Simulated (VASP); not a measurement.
A run of VASP 6.6.1:

File POSCAR:

```
LiMg
1.0
    2.9760833718      0.0000000000      0.0000000000
    0.0000000000      2.9760833718      0.0000000000
    0.0000000000      0.0000000000      2.9759368661
Li Mg
1 1
Direct
    0.0000000000      0.0000000000      0.0000000000
    0.5000000000      0.5000000000      0.5000000000
```

File INCAR.step1:

```
SYSTEM = LiMg
  ALGO = Normal
  EDIFF = 1E-4
  ENCUT = 520
  GGA = PE
  ISMEAR = 0
  LASPH = .TRUE.
  LCHARG = .FALSE.
  LREAL = .FALSE.
  LWAVE = .TRUE.
  NBANDS = 10
  NELM = 60
  PREC = Accurate
  SIGMA = 0.1
```

File INCAR.step2:

```
SYSTEM = LiMg
  ALGO = Normal
  EDIFF = 1E-7
  ENCUT = 520
  ISIF = 2
  ISMEAR = 0
  ISTART = 1
  LASPH = .TRUE.
  LCHARG = .TRUE.
  LELF = .TRUE.
  LMIXTAU = .TRUE.
  LREAL = .FALSE.
  LVHAR = .TRUE.
  LWAVE = .FALSE.
  METAGGA = R2SCAN
  NBANDS = 10
  NELM = 60
  PREC = Accurate
  SIGMA = 0.1
```

KPOINTS

```
k-points
0
G
  14 14 14
  0 0 0
```

Potentials or basis: VASP PAW PBE potentials, release 64 (Li_sv, Mg).

Run with:

```sh
$ cat potpaw_PBE.64/Li_sv/POTCAR potpaw_PBE.64/Mg/POTCAR > POTCAR
$ cp INCAR.step1 INCAR
$ mpirun -np 1 vasp_std > vasp.out
$ cp INCAR.step2 INCAR
$ mpirun -np 1 vasp_std > vasp.out
```

Hardware: 1 thread of AMD EPYC 7R13 (shared host).

Q: Estimate the wall time of this run.

A: It took 2.3 min on 1 thread of AMD EPYC 7R13, with other jobs on the host, peak memory 0.21 GiB. Counts: k points 288.
